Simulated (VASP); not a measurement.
# Fe3Br (Pm-3m) in VASP: single point with r2SCAN

Aim: the single point of Fe3Br with r2SCAN.

Everything below comes from runs of VASP 6.6.1. Logs are shortened: lines on timing, memory, paths and dates and some standing lists are left out, and cuts for length are marked.

## (1) The cell of the first run

The structure is cubic, space group Pm-3m (No. 221). Conventional cell: a = 4.058 Å, b = 4.058 Å, c = 4.058 Å, α = 90.00°, β = 90.00°, γ = 90.00°. Within 3.8 Å of Fe (site symmetry 4/mmm) lie 8 Fe at 2.87 Å and 4 Br at 2.87 Å. Within 3.8 Å of Br (site symmetry m-3m) lie 12 Fe at 2.87 Å.

## (2) Single point, r2SCAN

POSCAR reads:

```
Fe3Br
1.0
    4.0580000000      0.0000000000      0.0000000000
    0.0000000000      4.0580000000      0.0000000000
    0.0000000000      0.0000000000      4.0580000000
Fe Br
3 1
Direct
    0.0000000000      0.5000000000      0.5000000000
    0.5000000000      0.0000000000      0.5000000000
    0.5000000000      0.5000000000      0.0000000000
    0.0000000000      0.0000000000      0.0000000000
```

INCAR.step1 reads:

```
ALGO = Normal
EDIFF = 1E-5
ENCUT = 660
GGA = PE
GGA_COMPAT = F
ISMEAR = -1
LASPH = T
LCHARG = F
LREAL = F
LWAVE = T
NBANDS = 24
NELM = 120
PREC = Accurate
SIGMA = 0.0261
```

INCAR.step2 reads:

```
ALGO = Normal
EDIFF = 1E-6
ENCUT = 660
GGA_COMPAT = F
ISIF = 2
ISMEAR = -1
ISTART = 1
LASPH = T
LCHARG = F
LMIXTAU = T
LREAL = F
LWAVE = F
METAGGA = R2SCAN
NBANDS = 24
NELM = 120
PREC = Accurate
SIGMA = 0.0261
```

KPOINTS reads:

```
k-points
0
Gamma
  8 8 8
```

Potentials or basis: VASP PAW PBE potentials, release 64 (Fe, Br).

Run with:

```
cat potpaw_PBE.64/Fe/POTCAR potpaw_PBE.64/Br/POTCAR > POTCAR
cp INCAR.step1 INCAR
mpirun -np 1 vasp_std > vasp.out
cp INCAR.step2 INCAR
mpirun -np 1 vasp_std > vasp.out
```

OUTCAR:

```text
EDIFF = 1E-6
   ENCUT = 660
   ISIF = 2
   ISMEAR = -1
   ISTART = 1
   LASPH = T
   LREAL = F
   METAGGA = R2SCAN
   NELM = 120
   PREC = Accurate

 ion  position               nearest neighbor table
   1  0.000  0.500  0.500-   2 2.87   3 2.87   4 2.87   3 2.87   4 2.87   2 2.87   4 2.87   4 2.87
                             2 2.87   3 2.87   3 2.87   2 2.87
   2  0.500  0.000  0.500-   1 2.87   3 2.87   4 2.87   3 2.87   4 2.87   1 2.87   3 2.87   3 2.87
                             1 2.87   4 2.87   4 2.87   1 2.87
   3  0.500  0.500  0.000-   1 2.87   2 2.87   4 2.87   1 2.87   2 2.87   2 2.87   4 2.87   2 2.87
                             1 2.87   4 2.87   1 2.87   4 2.87
   4  0.000  0.000  0.000-   1 2.87   2 2.87   3 2.87   1 2.87   2 2.87   1 2.87   3 2.87   1 2.87
                             2 2.87   3 2.87   2 2.87   3 2.87

  LATTYP: Found a simple cubic cell.
 ALAT       =     4.0580000000

  Lattice vectors:

 A1 = (   4.0580000000,   0.0000000000,   0.0000000000)
 A2 = (   0.0000000000,   4.0580000000,   0.0000000000)
 A3 = (   0.0000000000,   0.0000000000,   4.0580000000)

Analysis of symmetry for initial positions (statically):
=====================================================================
 Subroutine PRICEL returns:
 Original cell was already a primitive cell.

 Routine SETGRP: Setting up the symmetry group for a
 simple cubic supercell.

 Subroutine GETGRP returns: Found 48 space group operations
 (whereof 48 operations were pure point group operations)
 out of a pool of 48 trial point group operations.

The static configuration has the point symmetry O_h .

Analysis of symmetry for dynamics (positions and initial velocities):
=====================================================================
 Subroutine PRICEL returns:
 Original cell was already a primitive cell.

 Routine SETGRP: Setting up the symmetry group for a
 simple cubic supercell.

 Subroutine GETGRP returns: Found 48 space group operations
 (whereof 48 operations were pure point group operations)
 out of a pool of 48 trial point group operations.

The dynamic configuration has the point symmetry O_h .

 Subroutine INISYM returns: Found 48 space group operations
 (whereof 48 operations are pure point group operations),
 and found     1 'primitive' translations

----------------------------------------------------------------------------------------

                                     Primitive cell

  volume of cell :      66.8246

  direct lattice vectors                    reciprocal lattice vectors
     4.058000000  0.000000000  0.000000000     0.246426811  0.000000000  0.000000000
     0.000000000  4.058000000  0.000000000     0.000000000  0.246426811  0.000000000
     0.000000000  0.000000000  4.058000000     0.000000000  0.000000000  0.246426811

  length of vectors
     4.058000000  4.058000000  4.058000000     0.246426811  0.246426811  0.246426811

  position of ions in fractional coordinates (direct lattice)
     0.000000000  0.500000000  0.500000000
     0.500000000  0.000000000  0.500000000
     0.500000000  0.500000000  0.000000000
     0.000000000  0.000000000  0.000000000

  ion indices of the primitive-cell ions
   primitive index   ion index
                 1           1
                 2           2
                 3           3
                 4           4

----------------------------------------------------------------------------------------

 KPOINTS: k-points

Automatic generation of k-mesh.
 Grid dimensions read from file:
 generate k-points for:    8    8    8

 Generating k-lattice:

  Cartesian coordinates                     Fractional coordinates (reciprocal lattice)
     0.030803351  0.000000000  0.000000000     0.125000000  0.000000000  0.000000000
     0.000000000  0.030803351  0.000000000     0.000000000  0.125000000  0.000000000
     0.000000000  0.000000000  0.030803351     0.000000000  0.000000000  0.125000000

  Length of vectors
     0.030803351  0.030803351  0.030803351

  Shift w.r.t. Gamma in fractional coordinates (k-lattice)
     0.000000000  0.000000000  0.000000000

 Subroutine IBZKPT returns following result:
 ===========================================

 Found     35 irreducible k-points:

 Following reciprocal coordinates:
            Coordinates               Weight
  0.000000  0.000000  0.000000      1.000000
  0.125000  0.000000  0.000000      6.000000
  0.250000  0.000000  0.000000      6.000000
  0.375000  0.000000  0.000000      6.000000
  0.500000  0.000000  0.000000      3.000000
  0.125000  0.125000  0.000000     12.000000
[... 16 lines left out ...]
  0.375000  0.375000  0.125000     24.000000
  0.500000  0.375000  0.125000     24.000000
 [... further k-points ...]
   k-points           NKPTS =     35   k-points in BZ     NKDIM =     35   number of bands    NBANDS=     24
   number of dos      NEDOS =    301   number of ions     NIONS =      4
   total plane-waves  NPLWV =  46656
   dimension x,y,z NGX =    36 NGY =   36 NGZ =   36
   dimension x,y,z NGXF=    72 NGYF=   72 NGZF=   72
   ions per type =               3   1
   NGX,Y,Z   is equivalent  to a cutoff of  14.75, 14.75, 14.75 a.u.
   NGXF,Y,Z  is equivalent  to a cutoff of  29.50, 29.50, 29.50 a.u.
 SYSTEM =  unknown system
   PREC   = accura    normal or accurate (medium, high low for compatibility)
   ISTART =      1    job   : 0-new  1-cont  2-samecut
   ICHARG =      0    charge: 1-file 2-atom 10-const
   ISPIN  =      1    spin polarized calculation?
   LNONCOLLINEAR =      F non collinear calculations
   LSORBIT =      F    spin-orbit coupling
   LASPH  =      T    aspherical Exc in radial PAW
   ENCUT  =  660.0 eV  48.51 Ry    6.96 a.u.   8.50  8.50  8.50*2*pi/ulx,y,z
   NELM   =    120;   NELMIN=  2; NELMDL=  0     # of ELM steps
   EDIFF  = 0.1E-05   stopping-criterion for ELM
   LREAL  =      F    real-space projection
   EDIFFG = 0.1E-04   stopping-criterion for IOM
   NSW    =      0    number of steps for IOM
   IBRION =     -1    ionic relax: 0-MD 1-quasi-New 2-CG
   NFREE  =      0    steps in history (QN), initial steepest desc. (CG)
   ISIF   =      2    stress and relaxation
   ISYM   =      2    0-nonsym 1-usesym 2-fastsym
   POTIM  = 0.5000    time-step for ionic-motion
   TEBEG  =    0.0;   TEEND  =   0.0 temperature during run
   PSTRESS=    0.0 pullay stress
   NELECT =      31.0000    total number of electrons
   NUPDOWN=      -1.0000    fix difference up-down
   EMIN   =  10.00;   EMAX   =-10.00  energy-range for DOS
   EFERMI =   0.00;   METHOD = LEGACY
   ISMEAR =    -1;   SIGMA  =   0.03  broadening in eV -4-tet -1-fermi 0-gaus
   EFERMI_NEDOS =   21; number of points for ismear=-14 and -15
   IALGO  =     38    algorithm
   IMIX   =      4    mixing-type and parameters
     AMIX     =   0.40;   BMIX     =  1.00
     AMIX_MAG =   1.60;   BMIX_MAG =  1.00
  volume/ion in A,a.u.               =      16.71       112.74
  Fermi-wavevector in a.u.,A,eV,Ry     =   1.267311  2.394871 21.852021  1.606078
  Thomas-Fermi vector in A             =   2.400466
   LORBIT       =      0    0 simple, 1 ext, 2 COOP (PROOUT), +10 PAW based schemes
   METAGGA = R2SCAN    functional components
   LHFCALC =     F    Hartree Fock is set to
   AEXX    =    0.0000 exact exchange contribution
   IVDW    =     0    specifies the selected vdW correction
   LEPSILON=     F    determine dielectric tensor
   LRPA    =     F    only Hartree local field effects (RPA)
 non-spin polarized calculation
  energy-cutoff  :      660.00
  volume of cell :       66.82
 maximum number of plane-waves:      2612
 NGX is ok and might be reduce to    36

 number of electron      30.9999996 magnetization

 Free energy of the ion-electron system (eV)
  ---------------------------------------------------
  ext. energy  EPLUGINS =         0.00000000
  ---------------------------------------------------
  free energy    TOTEN  =       -47.12008225 eV

  energy without entropy =      -47.08898299  energy(sigma->0) =      -47.10453262

 E-fermi :   4.4442     XC(G=0): -11.8935

 val. band max:        4.4366623909   @ k =   0.5000   0.5000   0.0000
 cond. band min:       4.4452077287   @ k =   0.2500   0.2500   0.0000
 fundamental gap:      0.0085453378
 Fermi energy:         4.4441588386

 k-point     1 :       0.0000    0.0000    0.0000
  band No.  band energies     occupation
      1     -13.7996      2.00000
      2      -1.0130      2.00000
      3      -1.0130      2.00000
      4      -1.0130      2.00000
      5      -0.0893      2.00000
      6       2.2132      2.00000
[... 16 lines left out ...]
     23      10.0008      0.00000
     24      10.0008      0.00000

 k-point     2 :       0.1250    0.0000    0.0000
  band No.  band energies     occupation
      1     -13.7710      2.00000
      2      -1.6599      2.00000
      3      -1.0443      2.00000
      4      -1.0443      2.00000
      5       0.3435      2.00000
      6       2.3103      2.00000
[... 16 lines left out ...]
     23       9.9505      0.00000
     24       9.9505      0.00000

 k-point     3 :       0.2500    0.0000    0.0000
  band No.  band energies     occupation
      1     -13.7002      2.00000
      2      -2.5568      2.00000
      3      -1.1159      2.00000
      4      -1.1159      2.00000
      5       0.9126      2.00000
      6       2.5766      2.00000
[... 16 lines left out ...]
     23       9.6571      0.00000
     24       9.8474      0.00000
[... 514 lines left out ...]
 k-point    23 :       0.3750    0.3750    0.1250
  band No.  band energies     occupation
      1     -13.4837      2.00000
      2      -2.7110      2.00000
      3      -2.4892      2.00000
      4      -1.4034      2.00000
      5       1.9024      2.00000
      6       2.7914      2.00000
[... 16 lines left out ...]
     23       9.2009      0.00000
     24      10.5210      0.00000

 k-point    24 :       0.5000    0.3750    0.1250
  band No.  band energies     occupation
      1     -13.4621      2.00000
      2      -2.7817      2.00000
      3      -2.4962      2.00000
      4      -1.3973      2.00000
      5       1.9115      2.00000
      6       2.8583      2.00000
[... 16 lines left out ...]
     23       9.1682      0.00000
     24      10.7397      0.00000

 [... further k-points ...]

------------------------ aborting loop because EDIFF is reached ----------------------------------------

  FORCE on cell =-STRESS in cart. coord.  units (eV):
  Direction    XX          YY          ZZ          XY          YZ          ZX
  --------------------------------------------------------------------------------------
  -------------------------------------------------------------------------------------
  Total      -11.6638103    -11.6638103    -11.6638103      0.0000000      0.0000000      0.0000000
  in kB     -279.6500502   -279.6500502   -279.6500502      0.0000000      0.0000000      0.0000000
  external PRESSURE =    -279.6500502 kB  Pullay stress =       0.0000000 kB

 VOLUME and BASIS-vectors are now :
 -----------------------------------------------------------------------------
  energy-cutoff  :      660.00
  volume of cell :       66.82
      direct lattice vectors                 reciprocal lattice vectors
     4.058000000  0.000000000  0.000000000     0.246426811  0.000000000  0.000000000
     0.000000000  4.058000000  0.000000000     0.000000000  0.246426811  0.000000000
     0.000000000  0.000000000  4.058000000     0.000000000  0.000000000  0.246426811

 POSITION                                       TOTAL-FORCE (eV/Angst)
 -----------------------------------------------------------------------------------
      0.00000      2.02900      2.02900         0.000000      0.000000      0.000000
      2.02900      0.00000      2.02900         0.000000      0.000000      0.000000
      2.02900      2.02900      0.00000         0.000000      0.000000      0.000000
      0.00000      0.00000      0.00000         0.000000      0.000000      0.000000
 -----------------------------------------------------------------------------------
    total drift:                                0.000000      0.000000      0.000000

  FREE ENERGIE OF THE ION-ELECTRON SYSTEM (eV)
  ---------------------------------------------------
  free  energy   TOTEN  =       -47.1200822479 eV

  energy  without entropy=      -47.0889829896  energy(sigma->0) =      -47.10453262
```

It took 7.4 min on 1 thread of Intel Xeon 8481C, shared host; peak memory 0.26 GiB.

What came out:

```yaml
Free_energy: -47.1201 eV
Pressure: -28.0 GPa
Band_gap_on_the_k_mesh: zero (an odd number of electrons rules out a gap without spin polarisation)
```

Levels at points of the mesh, in eV from the Fermi level:
| k point | band 12 | band 13 | band 14 | band 15 | band 16 | band 17 | band 18 | band 19 | band 20 | band 21 |
| --- | --- | --- | --- | --- | --- | --- | --- | --- | --- | --- |
| (0.00, 0.00, 0.00) | -0.35 | -0.35 | -0.35 | 0.14 | 0.14 | 0.52 | 0.74 | 0.74 | 0.74 | 5.39 |
| (0.50, 0.00, 0.00) | -0.69 | -0.45 | -0.45 | -0.29 | -0.15 | 0.21 | 0.35 | 0.35 | 0.74 | 2.10 |
| (0.50, 0.50, 0.00) | -0.44 | -0.44 | -0.39 | -0.38 | -0.01 | 0.02 | 0.46 | 0.46 | 0.70 | 2.32 |
| (0.50, 0.50, 0.50) | -0.46 | -0.46 | -0.46 | -0.16 | -0.10 | -0.10 | 0.58 | 0.58 | 0.58 | 3.40 |

Caveat: the cell stands under tension; the PAW data sets were made with another functional, which shifts forces and pressure a little; the run has no spin polarisation.
